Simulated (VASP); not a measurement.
A run of VASP 6.6.1 is set up as follows.

Contents of POSCAR:

```
H4SO5
1.0
    6.9120270200      0.0000000000      0.0000000000
    0.0000000000      6.9689149000      0.0000000000
    0.0000000000      0.0000000000      7.8611784700
H S O
16 4 20
Direct
    0.6489737900      0.6008124700      0.1538999500
    0.8510262100      0.3991875300      0.6538999500
    0.3510262100      0.1008124700      0.3461000500
    0.1489737900      0.8991875300      0.8461000500
    0.1593038300      0.4865743300      0.4510713800
    0.3406961700      0.5134256700      0.9510713800
    0.8406961700      0.9865743300      0.0489286200
    0.6593038300      0.0134256700      0.5489286200
    0.3043885400      0.6181985900      0.3310188600
    0.1956114600      0.3818014100      0.8310188600
    0.6956114600      0.1181985900      0.1689811400
    0.8043885400      0.8818014100      0.6689811400
    0.3833680800      0.5367719100      0.5196906700
    0.1166319200      0.4632280900      0.0196906700
    0.6166319200      0.0367719100      0.9803093300
    0.8833680800      0.9632280900      0.4803093300
    0.8315645900      0.4238924500      0.2998514400
    0.6684354100      0.5761075500      0.7998514400
    0.1684354100      0.9238924500      0.2001485600
    0.3315645900      0.0761075500      0.7001485600
    0.9282811500      0.4615323100      0.4622838700
    0.5717188500      0.5384676900      0.9622838700
    0.0717188500      0.9615323100      0.0377161300
    0.4282811500      0.0384676900      0.5377161300
    0.7017070200      0.2595073200      0.3122415600
    0.7982929800      0.7404926800      0.8122415600
    0.2982929800      0.7595073200      0.1877584400
    0.2017070200      0.2404926800      0.6877584400
    0.9659664000      0.4060749400      0.1603656900
    0.5340336000      0.5939250600      0.6603656900
    0.0340336000      0.9060749400      0.3396343100
    0.4659664000      0.0939250600      0.8396343100
    0.7050436900      0.6056383000      0.2712424300
    0.7949563100      0.3943617000      0.7712424300
    0.2949563100      0.1056383000      0.2287575700
    0.2050436900      0.8943617000      0.7287575700
    0.2980597100      0.5106470400      0.4196215100
    0.2019402900      0.4893529600      0.9196215100
    0.7019402900      0.0106470400      0.0803784900
    0.7980597100      0.9893529600      0.5803784900
```

Contents of INCAR.step1:

```
SYSTEM = H4SO5
ALGO = Normal
EDIFF = 1E-4
ENCUT = 520
GGA = PE
ISMEAR = -1
LASPH = .TRUE.
LCHARG = .FALSE.
LREAL = Auto
LWAVE = .TRUE.
NBANDS = 106
NELM = 100
PREC = Accurate
SIGMA = 0.02
```

File INCAR.step2:

```
SYSTEM = H4SO5
ALGO = Normal
EDIFF = 1E-8
ENCUT = 520
ISIF = 2
ISMEAR = -1
ISTART = 1
LASPH = .TRUE.
LCHARG = .FALSE.
LEFG = .TRUE.
LMIXTAU = .TRUE.
LREAL = Auto
LWAVE = .FALSE.
METAGGA = R2SCAN
NBANDS = 106
NELM = 100
PREC = Accurate
SIGMA = 0.02
```

File KPOINTS:

```
k-points
0
G
  3 3 3
  0 0 0
```

Potentials or basis: VASP PAW PBE potentials, release 64 (H, S, O).

Run with:

```bash
$ cat potpaw_PBE.64/H/POTCAR potpaw_PBE.64/S/POTCAR potpaw_PBE.64/O/POTCAR > POTCAR
$ cp INCAR.step1 INCAR
$ mpirun -np 1 vasp_std > vasp.out
$ cp INCAR.step2 INCAR
$ mpirun -np 1 vasp_std > vasp.out
```

(1) Predict the largest force.

(2) What does it give for the band gap on the k mesh?

## Answers

(1) 0.044 eV/Å.

(2) 6.69 eV (least direct gap 6.71 eV).

Caveat: without QUAD_EFG the Cq values of the log hold for a quadrupole moment of 1 mb, not for the nuclei; the PAW data sets were made with another functional, which shifts forces and pressure a little.

Timing: the VASP run behind this (40 atoms in its input) took 62 min on one MPI rank of AMD EPYC 7R43 (Zen 3). The host was shared, so the time is rough.
